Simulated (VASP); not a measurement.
Wanted: the native input for a VASP 6.6.1 run.

```
Task                   : single point
Functional             : PBE
Potentials or basis    : VASP PAW PBE potentials, release 64 (Au)
Cutoff                 : 500 eV
k mesh                 : 8 × 8 × 8
Occupations            : gaussian, width 0.1 eV
Spin                   : no spin polarisation
Dipole correction      : no
Further INCAR settings : ALGO = Normal; EDIFF = 1e-06; NBANDS = 12
```

The structure of Au lies in POSCAR:

```
Au
1.0
    0.0000000000      2.0828567328      2.0828567328
    2.0828567328      0.0000000000      2.0828567328
    2.0828567328      2.0828567328      0.0000000000
Au
1
Direct
    0.0000000000      0.0000000000      0.0000000000
```

These files were run (other wordings do the same):

INCAR

```
  PREC = Accurate
  ENCUT = 500
  EDIFF = 1E-6
  ISMEAR = 0
  SIGMA = 0.1
  LREAL = False
  LASPH = True
  NELM = 120
  ALGO = Normal
  ISIF = 2
  LWAVE = False
  LCHARG = False
  GGA = PE
  NBANDS = 12
  GGA_COMPAT = False
```

KPOINTS

```
Automatic mesh
0
Gamma
  8 8 8
```

Potentials or basis: VASP PAW PBE potentials, release 64 (Au).

Launch:

```console
$ cat potpaw_PBE.64/Au/POTCAR > POTCAR
$ mpirun -np 1 vasp_std > vasp.out
```

It gave:

```json
{
  "Pressure": "-0.3 GPa",
  "Band gap on the k mesh": "zero (an odd number of electrons rules out a gap without spin polarisation)"
}
```

Caveat: spin-orbit coupling is left out, which moves the levels of the heavy elements.

Run time: 3.8 s on 1 thread of Intel Xeon 8481C (shared host), peak memory 0.14 GiB.
